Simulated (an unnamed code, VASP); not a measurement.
One calculation of AlP, two programs

The input INCAR:

```
SYSTEM = AlP
  PREC = Accurate
  ENCUT = 500
  EDIFF = 1E-6
  ISMEAR = 0
  SIGMA = 0.01
  LREAL = .FALSE.
  LASPH = .TRUE.
  NELM = 120
  ALGO = Normal
  ISIF = 2
  LWAVE = .FALSE.
  LCHARG = .TRUE.
  GGA = PE
  LELF = .TRUE.
  LVHAR = .TRUE.
  NBANDS = 11
  GGA_COMPAT = .FALSE.
```

KPOINTS

```
Automatic mesh
0
G
  6 6 6
  0 0 0
```

POSCAR

```
AlP
1.0
    0.0000000000      2.7255000000      2.7255000000
    2.7255000000      0.0000000000      2.7255000000
    2.7255000000      2.7255000000      0.0000000000
Al P
1 1
Direct
    0.0000000000      0.0000000000      0.0000000000
    0.2545863144      0.2545863144      0.2454136856
```

Input for the unnamed code:

```yaml
crystal:
  lattice:
    - [0.0, 2.7255, 2.7255]
    - [2.7255, 0.0, 2.7255]
    - [2.7255, 2.7255, 0.0]
  atoms:
    - { symbol: Al, position: [0.0, 0.0, 0.0] }
    - { symbol: P, position: [0.25458631443771784, 0.25458631443771784, 0.24541368556228216] }
basis:
  ecutwfc: 470.0
kpoints:
  mp_grid:
    grid: [6, 6, 6]
hamiltonian:
  xc: pbe
scf:
  occupations:
    method: fixed
output:
  forces: true
```

Alike in both runs: task single point; functional PBE; k mesh 6 × 6 × 6; no spin polarisation.

|  | VASP | unnamed code |
| --- | --- | --- |
| version | VASP 6.6.1 | unnamed code |
| potentials or method | VASP PAW PBE potentials, release 64 (Al, P), cutoff 500 eV | plane waves, PAW |
| occupations | gaussian, width 0.01 eV | fixed |
| valence electrons in the cell | 8 | 8 |

```csv
,VASP,unnamed code,unnamed code less VASP
rms of the force components (eV/Å),0.150,0.150,+0.0006
```

Atom by atom the forces differ by 0.001 eV/Å (rms over components).
